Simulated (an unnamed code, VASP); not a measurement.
# MgSe: VASP beside the unnamed code

The input INCAR:

```
SYSTEM = MgSe
ALGO     = Normal         ! electronic algorithm
EDIFF    = 1E-6           ! SCF threshold, eV
ENCUT    = 600            ! plane-wave cutoff, eV
GGA      = PS             ! functional
GGA_COMPAT= .FALSE.      
ISIF     = 2              ! what is computed and relaxed
ISMEAR   = 0              ! smearing method
LASPH    = .TRUE.         ! aspherical terms in the spheres
LCHARG   = .FALSE.        ! write CHGCAR
LREAL    = .FALSE.        ! projectors in reciprocal space
LWAVE    = .FALSE.        ! write WAVECAR
NBANDS   = 11             ! bands
NELM     = 120            ! most SCF steps
PREC     = Accurate       ! precision mode
SIGMA    = 0.01           ! smearing width, eV
```

Contents of KPOINTS:

```
k-points
0
G
  6 6 6
  0 0 0
```

File POSCAR:

```
MgSe
1.0
    0.0144211665      2.9837954482      2.9464039608
    2.9837954482      0.0144211665      2.9464039608
    2.9982166146      2.9982166146     -0.0000000001
Mg Se
1 1
Direct
    0.0009878304      0.0009878304     -0.0009878304
    0.2490121696      0.2490121696      0.2509878304
```

Input for the unnamed code:

```yaml
crystal:
  lattice:
    - [0.0144211665, 2.9837954482, 2.9464039608]
    - [2.9837954482, 0.0144211665, 2.9464039608]
    - [2.9982166146, 2.9982166146, -1.0e-10]
  atoms:
    - { symbol: Mg, position: [0.0009878304, 0.0009878304, -0.0009878304] }
    - { symbol: Se, position: [0.2490121696, 0.2490121696, 0.2509878304] }
basis:
  ecutwfc: 600.0
kpoints:
  mp_grid: { grid: [6, 6, 6] }
  band_path:
    path:
      - [0.0, 0.0, 0.0]
      - [0.0, 0.0, 0.0]
      - [0.0, 0.0, 0.0]
      - [0.0, 0.0, 0.0]
      - [0.0, 0.0, 0.0]
      - [0.0, 0.0, 0.0]
      - [0.0, 0.0, 0.0]
      - [0.0, 0.0, 0.0]
      - [0.0, 0.0, 0.0]
      - [0.0, 0.0, 0.0]
      - [0.0, 0.0, 0.0]
      - [0.0, 0.0, 0.0]
      - [0.0, 0.0, 0.0]
      - [0.0, 0.0, 0.0]
      - [0.0, 0.0, 0.0]
      - [0.0, 0.0, 0.0]
      - [0.0, 0.0, 0.0]
      - [0.0, 0.0, 0.0]
      - [0.0, 0.0, 0.0]
      - [0.0, 0.0, 0.0]
      - [0.0, 0.0, 0.0]
      - [0.0, 0.0, 0.0]
      - [0.0, 0.0, 0.0]
      - [0.0, 0.0, 0.0]
      - [0.0, 0.0, 0.0]
      - [0.0, 0.0, 0.0]
      - [0.3, 0.3, 0.0]
      - [0.3166666667, 0.3166666667, 0.0]
      - [0.3333333333, 0.3333333333, 0.0]
      - [0.35, 0.35, 0.0]
      - [0.3666666667, 0.3666666667, 0.0]
      - [0.3833333333, 0.3833333333, 0.0]
      - [0.4, 0.4, 0.0]
      - [0.4166666667, 0.4166666667, 0.0]
      - [0.4333333333, 0.4333333333, 0.0]
      - [0.45, 0.45, 0.0]
      - [0.4666666667, 0.4666666667, 0.0]
      - [0.4833333333, 0.4833333333, 0.0]
      - [0.5, 0.5, 0.0]
      - [0.0, 0.3, 0.3]
      - [0.0, 0.3166666667, 0.3166666667]
      - [0.0, 0.3333333333, 0.3333333333]
      - [0.0, 0.35, 0.35]
      - [0.0, 0.3666666667, 0.3666666667]
      - [0.0, 0.3833333333, 0.3833333333]
      - [0.0, 0.4, 0.4]
      - [0.0, 0.4166666667, 0.4166666667]
      - [0.0, 0.4333333333, 0.4333333333]
      - [0.0, 0.45, 0.45]
      - [0.0, 0.4666666667, 0.4666666667]
      - [0.0, 0.4833333333, 0.4833333333]
      - [0.0, 0.5, 0.5]
      - [0.5, 0.5, 0.5]
      - [0.5, 0.5, 0.5]
      - [0.5, 0.5, 0.5]
      - [0.5, 0.5, 0.5]
      - [0.5, 0.5, 0.5]
      - [0.5, 0.5, 0.5]
      - [0.5, 0.5, 0.5]
      - [0.5, 0.5, 0.5]
      - [0.5, 0.5, 0.5]
      - [0.5, 0.5, 0.5]
      - [0.5, 0.5, 0.5]
      - [0.5, 0.5, 0.5]
      - [0.5, 0.5, 0.5]
      - [0.0, 0.0, 0.5]
      - [0.0, 0.0, 0.5]
      - [0.0, 0.0, 0.5]
      - [0.0, 0.0, 0.5]
      - [0.0, 0.0, 0.5]
      - [0.0, 0.0, 0.5]
      - [0.0, 0.0, 0.5]
      - [0.0, 0.0, 0.5]
      - [0.0, 0.0, 0.5]
      - [0.0, 0.0, 0.5]
      - [0.0, 0.0, 0.5]
      - [0.0, 0.0, 0.5]
      - [0.0, 0.0, 0.5]
    npoints: 1
hamiltonian:
  xc: pbesol
  pseudopotentials: { kind: paw, paw: { folder: soft_1 } }
scf:
  occupations: { method: fixed }
  n_extra_bands: 5
output:
  eigenvalues: true
```

Alike in both runs: task single point; functional PBEsol; k mesh 6 × 6 × 6; no spin polarisation.

```csv
,VASP,unnamed code
version,VASP 6.6.1,unnamed code
potentials or method,"VASP PAW PBE potentials, release 64 (Mg, Se), cutoff 600 eV","scalar-relativistic, plane waves, PAW"
occupations,"gaussian, width 0.01 eV",fixed
valence electrons in the cell,8,26
```

|  | VASP | unnamed code | unnamed code less VASP |
| --- | --- | --- | --- |
| gap on the k mesh at the Fermi level (eV) | 2.49 | 2.48 | -0.002 |
| least direct gap on the mesh (eV) | 2.49 | 2.48 | -0.002 |

VASP's potentials were made for PBE, not for PBEsol, and the unnamed code warns of the same on its side. VASP's potentials hold 8 valence electrons a cell and the unnamed code's 26, so a difference there can come from the potentials and not from the codes.

How long it took:

- unnamed code: 1.5 s of wall time on 4 threads of an Intel Xeon 6975P-C (Granite Rapids), started by `dft run input.yaml --threads 4 --pin off --max-ram 10240MiB --backend cpu --events-out ev --progress --plain --runs-dir out`.

Each time is that of a single run on a shared host, so it is rough. A run may also have computed things that aren't shown. The unnamed code was a development build.
